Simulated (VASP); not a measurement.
Here is a VASP 6.6.1 calculation.

Contents of INCAR:

```
SYSTEM = Bi
PREC = Accurate
ENCUT = 520
EDIFF = 1E-6
ISMEAR = 0
SIGMA = 0.15
LREAL = .False.
LASPH = .True.
NELM = 60
ALGO = Fast
ISIF = 2
LWAVE = .False.
LCHARG = .True.
GGA = PE
LELF = .True.
LVHAR = .True.
NBANDS = 22
```

KPOINTS

```
Automatic mesh
0
Gamma
  12 12 12
  0 0 0
```

The input POSCAR:

```
Bi
1.0
    2.0456997105      1.3123169762      3.9540000000
   -2.0456997105      1.3123169762      3.9540000000
    0.0000000000     -2.6246339523      3.9540000000
Bi
2
Direct
    0.2338900000      0.2338900000      0.2338900000
    0.7661100000      0.7661100000      0.7661100000
```

Potentials or basis: VASP PAW PBE potentials, release 64 (Bi_d).

Launch:

```sh
$ cat potpaw_PBE.64/Bi_d/POTCAR > POTCAR
$ mpirun -np 1 vasp_std > vasp.out
```

Predict the band gap on the k mesh.

zero (bands 15 and 16 overlap by 1.07 eV).

Estimate the pressure.

9.2 GPa.

Estimate the largest force.

0.916 eV/Å.

Forces in eV/Å, atoms in the order of the input:
```
Bi   0.000 -0.470  0.787
Bi   0.000  0.470 -0.787
```

Caveat: the cell differs from its parent crystal (strain -0.1000 x Voigt [1, 0, 0, 0, 0, 0]); the stress differs along the axes, from 6 to 14 GPa; spin-orbit coupling is left out, which moves the levels of the heavy elements.

Cost: the PBE single point behind this (2 atoms in its input) took 9.9 min (wall time) on one MPI rank of Intel Xeon Platinum 8488C (Sapphire Rapids). The host was shared, so the time is rough.
